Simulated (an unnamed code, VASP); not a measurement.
**ZrO2 in VASP and in the unnamed code**

```xyz
6
Lattice="3.6010 0.0000 0.0000 0.0000 3.6010 0.0000 0.0000 0.0000 5.2271" Properties=species:S:1:pos:R:3 pbc="T T T"
Zr    1.8005    1.8005    2.6136
Zr    0.0000    0.0000    0.0000
O     0.0000    1.8005    3.6432
O     1.8005    0.0000    4.1975
O     1.8005    0.0000    1.5840
O     0.0000    1.8005    1.0296
```

Alike in both runs: task single point; functional PBE0; k mesh 4 × 4 × 4; no spin polarisation.

|  | VASP | unnamed code |
| --- | --- | --- |
| version | VASP 6.6.1 | unnamed code |
| potentials or method | VASP PAW PBE potentials, release 64 (Zr_sv, O) | plane waves, PAW |
| plane-wave cutoff (eV) | 520 | 420 |
| occupations | gaussian, width 0.01 eV | fixed |
| valence electrons in the cell | 48 | 48 |

The unnamed code gave:

| Item | Value |
| --- | --- |
| gap on the k mesh at the Fermi level (eV) | 6.47 |
| pressure (GPa) | -2.6 |
| traceless stress, the component that is largest in VASP (GPa) | 0.06 |
| rms of the force components (eV/Å) | 0.018 |

Task: What did VASP give for the same quantities?

Result: gap on the k mesh at the Fermi level (eV): 6.48; pressure (GPa): -2.1; traceless stress, the component that is largest in VASP (GPa): -0.07; rms of the force components (eV/Å): 0.006.

Atom by atom the forces differ by 0.012 eV/Å (rms over components). The unnamed code's warnings: stress exchange threshold loose, stress scf threshold loose.

The k mesh is coarse, so the values compare programs but aren't converged.

Time and hardware:

- unnamed code: 85 s of wall time on 1 NVIDIA H100 GPU, with 2 threads of an AMD EPYC 7R13 (Zen 3).

Each run was timed once on a host shared with other jobs, which can slow it. A time includes anything else that the run computed. The unnamed code was a development build. These times show the scale of the cost.
